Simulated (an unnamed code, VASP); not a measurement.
# Sr in VASP and in the unnamed code

INCAR

```
  ALGO = Fast
  EDIFF = 1E-6
  ENCUT = 520
  GGA = PE
  ISIF = 2
  ISMEAR = 0
  LASPH = T
  LCHARG = F
  LREAL = F
  LWAVE = F
  NBANDS = 11
  NELM = 60
  PREC = Accurate
  SIGMA = 0.15
```

The input KPOINTS:

```
k-points
0
Gamma
  14 14 14
```

File POSCAR:

```
Sr
1.0
   -2.6068750000      2.2431250000      2.4250000000
    2.6068750000     -2.2431250000      2.4250000000
    2.6068750000      2.2431250000     -2.4250000000
Sr
1
Direct
    0.0000000000      0.0000000000      0.0000000000
```

Input for the unnamed code:

```yaml
crystal:
  lattice:
    - [-2.606875, 2.243125, 2.425]
    - [2.606875, -2.243125, 2.425]
    - [2.606875, 2.243125, -2.425]
  atoms:
    - { symbol: Sr, position: [0.0, 0.0, 0.0] }
basis:
  ecutwfc: 420
kpoints:
  mp_grid: { grid: [14, 14, 14] }
hamiltonian:
  xc: pbe
scf:
  occupations: { method: gaussian, width: 0.15 }
output:
  forces: true
  stress: true
  eigenvalues: true
```

Change from the starting cell: strain +0.0750 x Voigt [1, -1, 0, 0, 0, 0], atoms carried along.

Alike in both runs: task single point; functional PBE; k mesh 14 × 14 × 14; occupations gaussian, width 0.15 eV; no spin polarisation.

```csv
,VASP,unnamed code
version,VASP 6.6.1,unnamed code
potentials or method,"VASP PAW PBE potentials, release 64 (Sr_sv)","scalar-relativistic, plane waves, PAW"
plane-wave cutoff (eV),520,420
valence electrons in the cell,10,10
```

```tsv
	VASP	unnamed code	unnamed code less VASP
gap on the k mesh at the Fermi level (eV)	none	none	-
pressure (GPa)	-0.4	-0.4	0.00
traceless stress, the component that is largest in VASP (GPa)	0.28	0.28	-0.004
```

A gap of «none» marks a metal or a gap that the smearing closes.
